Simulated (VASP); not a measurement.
Write the native input for VASP 6.6.1 that does the following.

- Task: single point
- Functional: PBE
- Potentials or basis: VASP PAW PBE potentials, release 64 (C, Hf_pv)
- Cutoff: 600 eV
- k mesh: 13 × 13 × 8
- Occupations: fermi-dirac, width 0.08 eV
- Spin: no spin polarisation
- Dipole correction: no
- Further INCAR settings: ALGO = Normal; EDIFF = 1e-06; NBANDS = 22

The structure of HfC (anti NiAs type) lies in POSCAR:

```
HfC
1.0
    2.9491432849      0.0000000000      0.0000000000
   -1.4745716425      2.5540330041      0.0000000000
    0.0000000000      0.0000000000      4.5416836178
C Hf
2 2
Direct
    0.0000000000      0.0000000000      0.0000000000
    0.0000000000      0.0000000000      0.5000000000
    0.3333333333      0.6666666667      0.2500000000
    0.6666666667      0.3333333333      0.7500000000
```

These files were run (other wordings do the same):

INCAR

```
  PREC = Accurate
  ENCUT = 600
  EDIFF = 1E-6
  ISMEAR = -1
  SIGMA = 0.08
  LREAL = False
  LASPH = True
  NELM = 120
  ALGO = Normal
  ISIF = 2
  LWAVE = False
  LCHARG = False
  GGA = PE
  NBANDS = 22
  GGA_COMPAT = False
```

KPOINTS

```
Automatic mesh
0
Gamma
  13 13 8
```

Potentials or basis: VASP PAW PBE potentials, release 64 (C, Hf_pv).

Run with:

```sh
$ cat potpaw_PBE.64/C/POTCAR potpaw_PBE.64/Hf_pv/POTCAR > POTCAR
$ mpirun -np 1 vasp_std > vasp.out
```

It gave:

```json
{
  "Pressure": "194.1 GPa",
  "Band gap on the k mesh": "zero (bands 14 and 15 overlap by 1.88 eV)"
}
```

Caveat: the cell stands under pressure; spin-orbit coupling is left out, which moves the levels of the heavy elements.

Run time: 52 s on 1 thread of Intel(R) Xeon(R) Processor (Emerald Rapids) (shared host), peak memory 0.22 GiB.
